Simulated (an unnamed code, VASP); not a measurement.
This is a calculation of SnSe for VASP 6.6.1.

The input POSCAR:

```
SnSe
1.0
    0.0000000000      3.0299343558      3.0299343558
    3.0299343558      0.0000000000      3.0299343558
    3.0299343558      3.0299343558      0.0000000000
Sn Se
1 1
Direct
    0.0000000000      0.0000000000      0.0000000000
    0.5000000000      0.5000000000      0.5000000000
```

File INCAR.step1:

```
PREC = Accurate ; ENCUT = 520
EDIFF = 1E-5 ; ISMEAR = -1
SIGMA = 0.05 ; LREAL = F
LASPH = T ; NELM = 80
ALGO = Normal ; ISIF = 2
LWAVE = T ; LCHARG = F
NBANDS = 17 ; GGA = PE
```

The input INCAR.step2:

```
PREC = Accurate ; ENCUT = 520
EDIFF = 1E-6 ; ISMEAR = -1
SIGMA = 0.05 ; LREAL = F
LASPH = T ; NELM = 80
ALGO = Normal ; ISIF = 2
LWAVE = F ; LCHARG = F
GGA = PE ; LHFCALC = T
HFSCREEN = 0.2079 ; PRECFOCK = Normal
NBANDS = 17 ; ISTART = 1
```

Contents of KPOINTS:

```
Automatic mesh
0
Gamma
  6 6 6
```

Potentials or basis: VASP PAW PBE potentials, release 64 (Sn_d, Se).

Command:

```bash
$ cat potpaw_PBE.64/Sn_d/POTCAR potpaw_PBE.64/Se/POTCAR > POTCAR
$ cp INCAR.step1 INCAR
$ mpirun -np 1 vasp_std > vasp.out
$ cp INCAR.step2 INCAR
$ mpirun -np 1 vasp_std > vasp.out
```

Set up the same calculation for the unnamed code. Potentials there: unnamed-code PAW.

As run (the cutoff follows the program's own potentials):

The input input:

```
crystal:
  lattice:
    - [0.0, 3.0299343558, 3.0299343558]
    - [3.0299343558, 0.0, 3.0299343558]
    - [3.0299343558, 3.0299343558, 0.0]
  atoms:
    - { symbol: Sn, position: [0.0, 0.0, 0.0] }
    - { symbol: Se, position: [0.5, 0.5, 0.5] }
hamiltonian:
  xc: hse06
  pseudopotentials: { kind: paw }
kpoints:
  mp_grid: { grid: [6, 6, 6] }
scf:
  occupations: { method: fermi_dirac, width: 0.05 }
output:
  forces: true
  stress: true
  eigenvalues: true
```

Both were run:

|  | VASP | unnamed code | unnamed code less VASP |
| --- | --- | --- | --- |
| gap on the k mesh at the Fermi level (eV) | 0.29 | 0.29 | +0.010 |
| least direct gap on the mesh (eV) | 0.29 | 0.29 | +0.010 |
| pressure (GPa) | -1.6 | -1.5 | +0.06 |

With one functional, cell and mesh, what is left measures potentials, basis and numerics. VASP's potentials hold 20 valence electrons a cell and the unnamed code's 30, so a difference there can come from the potentials and not from the codes.

Cost of the runs:

|  | VASP | unnamed code |
| --- | --- | --- |
| wall time | not given | 17 s |
| run on | 1 core | 2 threads |
| processor | virtual AMD Turin | AMD EPYC 7R13 (Zen 3) |
| GPUs | none | 1 NVIDIA H100 GPU |
| launch command | `mpirun -np 1 vasp_std > vasp.out` | not recorded |

Each time is that of a single run on a host shared with other jobs, which can slow it. A run may also have computed things that aren't shown. The unnamed code was a development build. These times show the scale of the cost.
